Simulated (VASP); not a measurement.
ZrC3, 4 atoms in the cell. It takes space group Fm-3m (No. 225, cubic). Conventional cell: a = 5.469 Å, b = 5.469 Å, c = 5.469 Å, α = 90.00°, β = 90.00°, γ = 90.00°. Zr (site symmetry m-3m) has 14 C at 2.37 to 2.73 Å within 3.1 Å. Within 3.1 Å of C (site symmetry m-3m) lie 8 C at 2.37 Å and 6 Zr at 2.73 Å. C (site symmetry -43m) has 4 Zr at 2.37 Å and 10 C at 2.37 to 2.73 Å within 3.1 Å. 

| Quantity | Value |
| --- | --- |
| Program | VASP 6.6.1 |
| Task | single point |
| Functional | PBE |
| Potentials or basis | VASP PAW PBE potentials, release 64 (Zr_sv, C) |
| Cutoff | 600 eV |
| k mesh | 6 × 6 × 6 |
| Occupations | gaussian, width 0.1 eV |
| Spin | no spin polarisation |
| Dipole correction | no |
| Further INCAR settings | ALGO = Normal; EDIFF = 1e-06; NBANDS = 20 |

Potentials or basis: VASP PAW PBE potentials, release 64 (Zr_sv, C).

Run with:

```bash
$ cat potpaw_PBE.64/Zr_sv/POTCAR potpaw_PBE.64/C/POTCAR > POTCAR
$ mpirun -np 1 vasp_std > vasp.out
```

Hardware: 1 thread of Intel Xeon 8259CL, on a shared host.

Task: How long does it take, and how much memory?

Result: Run time: 26 s on 1 thread of Intel Xeon 8259CL, with other jobs on the host, peak memory 0.18 GiB. Counts: scf iterations 13, k points 16.
